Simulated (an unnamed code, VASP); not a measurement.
# BN in VASP and in the unnamed code

INCAR

```
SYSTEM = BN
ALGO = Normal
EDIFF = 1E-7
EDIFFG = -0.01
ENCUT = 520
GGA = CA
IBRION = 2
ISIF = 2
ISMEAR = 0
LASPH = .True.
LCHARG = .False.
LREAL = .False.
LWAVE = .False.
NELM = 60
NSW = 50
PREC = Accurate
SIGMA = 0.05
```

Contents of KPOINTS:

```
k-points
0
Gamma
  12 12 4
  0 0 0
```

Contents of POSCAR:

```
BN
1.0
    2.5796742231      0.0000000000      0.0000000000
   -1.2898371116      2.1549757989      0.0000000000
    0.0000000000      0.0000000000      5.7807916289
B N
2 2
Direct
    0.3333333333      0.6666666667      0.2500000000
    0.6666666667      0.3333333333      0.7500000000
    0.3333333333      0.6666666667      0.7500000000
    0.6666666667      0.3333333333      0.2500000000
```

Input for the unnamed code:

```yaml
crystal:
  lattice:
    - [2.5796742231, 0.0, 0.0]
    - [-1.2898371116, 2.1549757989, 0.0]
    - [0.0, 0.0, 5.7807916289]
  atoms:
    - { symbol: B, position: [0.3333333333, 0.6666666667, 0.25] }
    - { symbol: B, position: [0.6666666667, 0.3333333333, 0.75] }
    - { symbol: "N", position: [0.3333333333, 0.6666666667, 0.75] }
    - { symbol: "N", position: [0.6666666667, 0.3333333333, 0.25] }
basis:
  ecutwfc: 520.0
kpoints:
  mp_grid: { grid: [12, 12, 4] }
hamiltonian:
  xc: lda
  pseudopotentials: { kind: paw, paw: { folder: soft_1 } }
scf:
  occupations: { method: gaussian, width: 0.05 }
output:
  forces: true
  stress: true
  eigenvalues: true
relax:
  adjacent_minimum: "off"
  f_tol: 0.01
  max_steps: 30
```

Change from the starting cell: normal strain along x +0.0367, normal strain along z -0.1100.

Alike in both runs: task relaxation of the atoms; functional LDA; k mesh 12 × 12 × 4; occupations gaussian, width 0.05 eV; no spin polarisation.

|  | VASP | unnamed code |
| --- | --- | --- |
| version | VASP 6.6.1 | unnamed code |
| potentials or method | VASP PAW LDA potentials, release 64 (B, N) | scalar-relativistic, plane waves, PAW |
| plane-wave cutoff (eV) | 520 | 520 |
| valence electrons in the cell | 16 | 16 |

```csv
,VASP,unnamed code,unnamed code less VASP
"gap on the k mesh at the Fermi level, each at its own relaxed structure (eV)",3.70,3.73,+0.031
```

The unnamed code warns that its potentials were made for another functional, while VASP's fit it. LDA's correlation is that of Perdew and Zunger in VASP and of Perdew and Wang (1992) in the unnamed code. The unnamed code's warnings: stress scf threshold loose.

Time and hardware:

|  | VASP | unnamed code |
| --- | --- | --- |
| wall time | not given | 8.5 s |
| run on | 1 core | 1 thread |
| processor | Intel Xeon Platinum 8488C (Sapphire Rapids) | Intel Xeon 6975P-C (Granite Rapids) |
| launch command | `mpirun -np 1 vasp_std > vasp.out` | `dft run input.yaml --threads 1 --pin off --max-ram 2048MiB --backend cpu --events-out ev --progress --plain --runs-dir out` |

Each time is that of a single run on a host shared with other jobs, which can slow it. The unnamed code's time covers its whole relaxation, of 5 steps. The unnamed code was a development build. These times show the scale of the cost.
